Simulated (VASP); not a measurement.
# Ni2N: single point with PBE

Ni2N:

```
CELL_PARAMETERS angstrom
4.55966 0.00000 0.00000
0.00000 4.55966 0.00000
0.00000 0.00000 2.83737
ATOMIC_POSITIONS crystal
Ni 0.29458 0.29458 0.00000
Ni 0.20542 0.79458 0.50000
Ni 0.70542 0.70542 0.00000
Ni 0.79458 0.20542 0.50000
N 0.00000 0.00000 0.00000
N 0.50000 0.50000 0.50000
```

- Program: VASP 6.6.1
- Task: single point
- Functional: PBE
- Potentials or basis: VASP PAW PBE potentials, release 64 (Ni, N)
- Cutoff: 520 eV
- k mesh: 8 × 8 × 14
- Occupations: gaussian, width 0.1 eV
- Spin: no spin polarisation
- Dipole correction: no
- Further INCAR settings: ALGO = Normal; EDIFF = 1e-06; NBANDS = 34

| Property | Result |
| --- | --- |
| Pressure | 0.4 GPa |
| Largest force | 0.003 eV/Å |
| Band gap on the k mesh | zero (band 25 reaches 9.82 eV, above the bottom of band 26 at 8.87 eV) |

Forces in eV/Å, atoms in the order of the input:
```
Ni   0.002  0.002  0.000
Ni  -0.002  0.002  0.000
Ni  -0.002 -0.002  0.000
Ni   0.002 -0.002  0.000
N    0.000  0.000  0.000
N    0.000  0.000  0.000
```

Stress tensor (GPa, compression positive):
```
0.38 0.00 0.00
0.00 0.38 0.00
0.00 0.00 0.54
```

Levels at points of the mesh, in eV from the Fermi level:
| k point | band 23 | band 24 | band 25 | band 26 | band 27 | band 28 |
| --- | --- | --- | --- | --- | --- | --- |
| (0.00, 0.00, 0.00) | -0.53 | -0.53 | -0.33 | -0.04 | -0.04 | -0.03 |
| (0.50, 0.00, 0.00) | -1.24 | -1.24 | -0.10 | -0.10 | 1.06 | 1.06 |
| (0.50, 0.50, 0.00) | -1.54 | -1.54 | 0.69 | 0.69 | 1.24 | 1.24 |
| (0.00, 0.00, 0.50) | -0.71 | -0.71 | 0.02 | 0.02 | 0.11 | 0.11 |
| (0.50, 0.00, 0.50) | -0.90 | -0.90 | -0.13 | -0.13 | 0.57 | 0.57 |
| (0.50, 0.50, 0.50) | -0.99 | -0.99 | -0.08 | -0.08 | 0.40 | 0.40 |

Run time: 2.6 min on 1 thread of Intel(R) Xeon(R) Platinum 8488C (Sapphire Rapids) (shared host), peak memory 0.3 GiB.

Caveat: the run has no spin polarisation. With open d or f shells a metallic result of PBE can be an artefact of self-interaction; +U or a hybrid may open a gap.
